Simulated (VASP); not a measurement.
A run of VASP 6.6.1 is set up as follows.

INCAR

```
SYSTEM = GdHg7F16
ALGO     = Normal         ! electronic algorithm
EDIFF    = 1E-8           ! SCF threshold, eV
ENCUT    = 520            ! plane-wave cutoff, eV
GGA      = PE             ! functional
ISIF     = 2              ! what is computed and relaxed
ISMEAR   = -1             ! smearing method
ISPIN    = 2              ! spin polarisation
LASPH    = .TRUE.         ! aspherical terms in the spheres
LCHARG   = .FALSE.        ! write CHGCAR
LEFG     = .TRUE.       
LMAXMIX  = 6              ! l up to which the mixer works
LORBIT   = 11             ! projections on sites
LREAL    = Auto         
LWAVE    = .FALSE.        ! write WAVECAR
MAGMOM   = 7 0 0 0 0 0 0 0 0 0 0 0 0 0 0 0 0 0 0 0 0 0 0 0 ! initial moments
NBANDS   = 129            ! bands
NELECT   = 213.0        
NELM     = 150            ! most SCF steps
PREC     = Accurate       ! precision mode
SIGMA    = 0.01           ! smearing width, eV
```

KPOINTS

```
k-points
0
G
  3 3 3
  0 0 0
```

File POSCAR:

```
GdHg7F16
1.0
    0.0000000000      5.5400000000      5.5400000000
    5.5400000000      0.0000000000      5.5400000000
    5.5400000000      5.5400000000      0.0000000000
Gd Hg F
1 7 16
Direct
    0.0000000000      0.0000000000      0.0000000000
    0.0000000000      0.0000000000      0.5000000000
    0.0000000000      0.5000000000      0.0000000000
    0.0000000000      0.5000000000      0.5000000000
    0.5000000000      0.0000000000      0.0000000000
    0.5000000000      0.0000000000      0.5000000000
    0.5000000000      0.5000000000      0.0000000000
    0.5000000000      0.5000000000      0.5000000000
    0.1250000000      0.1250000000      0.1250000000
    0.1250000000      0.1250000000      0.6250000000
    0.1250000000      0.6250000000      0.1250000000
    0.1250000000      0.6250000000      0.6250000000
    0.6250000000      0.1250000000      0.1250000000
    0.6250000000      0.1250000000      0.6250000000
    0.6250000000      0.6250000000      0.1250000000
    0.6250000000      0.6250000000      0.6250000000
    0.3750000000      0.3750000000      0.3750000000
    0.3750000000      0.3750000000      0.8750000000
    0.3750000000      0.8750000000      0.3750000000
    0.3750000000      0.8750000000      0.8750000000
    0.8750000000      0.3750000000      0.3750000000
    0.8750000000      0.3750000000      0.8750000000
    0.8750000000      0.8750000000      0.3750000000
    0.8750000000      0.8750000000      0.8750000000
```

Potentials or basis: VASP PAW PBE potentials, release 64 (Gd, Hg, F).

Run with:

```console
$ cat potpaw_PBE.64/Gd/POTCAR potpaw_PBE.64/Hg/POTCAR potpaw_PBE.64/F/POTCAR > POTCAR
$ mpirun -np 1 vasp_std > vasp.out
```

Task: What does it give for the largest force?

Result: 0.893 eV/Å.

Task: Predict the site moments.

Result: Gd +6.79; Hg +0.00; F +0.00 μB.

Task: What does it give for the net moment?

Result: 7.00 μB per cell.

Electric field gradients, principal values (V/Å²):
```
atom   least  middle  greatest (by size)
1 Gd   0.000   0.000               0.000
2 Hg   1.161  17.500             -18.661
3 Hg   1.161  17.500             -18.661
4 Hg   1.161  17.497             -18.658
5 Hg   1.161  17.500             -18.661
6 Hg   1.161  17.497             -18.658
7 Hg   1.161  17.497             -18.658
8 Hg  -0.001  -0.001               0.001
 9 F   4.846   4.846              -9.691
10 F   4.846   4.848              -9.694
11 F   4.846   4.848              -9.694
12 F   2.403   2.405              -4.808
13 F   4.846   4.848              -9.694
14 F   2.403   2.405              -4.808
15 F   2.403   2.405              -4.808
16 F   2.403   2.403              -4.805
17 F   2.403   2.403              -4.805
18 F   2.403   2.405              -4.808
19 F   2.403   2.405              -4.808
20 F   4.846   4.848              -9.694
21 F   2.403   2.405              -4.808
22 F   4.846   4.848              -9.694
23 F   4.846   4.848              -9.694
24 F   4.846   4.846              -9.691
```

Caveat: the cell carries a net charge on a neutralising background, which shifts energy and pressure; without QUAD_EFG the Cq values of the log hold for a quadrupole moment of 1 mb, not for the nuclei. The state reached can hang on the start; a lower one may exist.

Cost: the VASP run behind this (24 atoms in its input) took 13 min (wall time) on one MPI rank of Intel Xeon 6975P-C (Granite Rapids). The host was shared, so the time is rough.
